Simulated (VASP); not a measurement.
Set up this calculation in VASP 6.6.1, as the native input.

* Task: relaxation of the atoms
* Functional: PBE
* Potentials or basis: VASP PAW PBE potentials, release 64 (Bi_d, O)
* Cutoff: 520 eV
* k mesh: 1 × 6 × 5
* Occupations: gaussian, width 0.1 eV
* Spin: no spin polarisation
* Dipole correction: no
* Further INCAR settings: ALGO = Normal; EDIFF = 1e-07; ISYM = 0; IBRION = 2; EDIFFG = -0.09; NSW = 25

The structure of BiO lies in POSCAR:

```
BiO
1.0
    1.9998985427      1.1546419620      3.1223286876
   -1.9998985427      1.1546419620      3.1223286876
    0.0000000000     -2.3092839240      3.1223286876
Bi O
1 1
Direct
    0.0072720000      0.0072720000      0.0072720000
    0.2677280000      0.2677280000      0.2677280000
```

One way to write it, as run:

INCAR

```
PREC = Accurate ; ENCUT = 520
EDIFF = 1E-7 ; ISMEAR = 0
SIGMA = 0.1 ; LREAL = F
LASPH = T ; NELM = 120
ALGO = Normal ; ISIF = 2
LWAVE = F ; LCHARG = F
GGA = PE ; IBRION = 2
NSW = 25 ; EDIFFG = -0.09
ISYM = 0 ; GGA_COMPAT = F
NELMIN = 4
```

KPOINTS

```
Automatic mesh
0
Gamma
  1 6 5
```

Potentials or basis: VASP PAW PBE potentials, release 64 (Bi_d, O).

Run with:

```sh
$ cat potpaw_PBE.64/Bi_d/POTCAR potpaw_PBE.64/O/POTCAR > POTCAR
$ mpirun -np 1 vasp_std > vasp.out
```

It gave:

The energy gained by relaxing is 994.7 meV/atom, the ionic steps are 16 and the pressure after relaxing is 24.8 GPa. The largest force after relaxing is 0.016 eV/Å. The band gap on the k mesh is zero (an odd number of electrons rules out a gap without spin polarisation).

Caveat: the k points lie up to 1.63 Å⁻¹ apart, too coarse for converged energies and pressures of a metal; spin-orbit coupling is left out, which moves the levels of the heavy elements; an odd number of electrons without spin polarisation forces a metal; a magnetic or distorted state may lie lower.

Wall time 100 s on 1 thread of Intel(R) Xeon(R) Platinum 8375C CPU @ 2.90GHz (Ice Lake), on a shared host, peak memory 0.17 GiB.
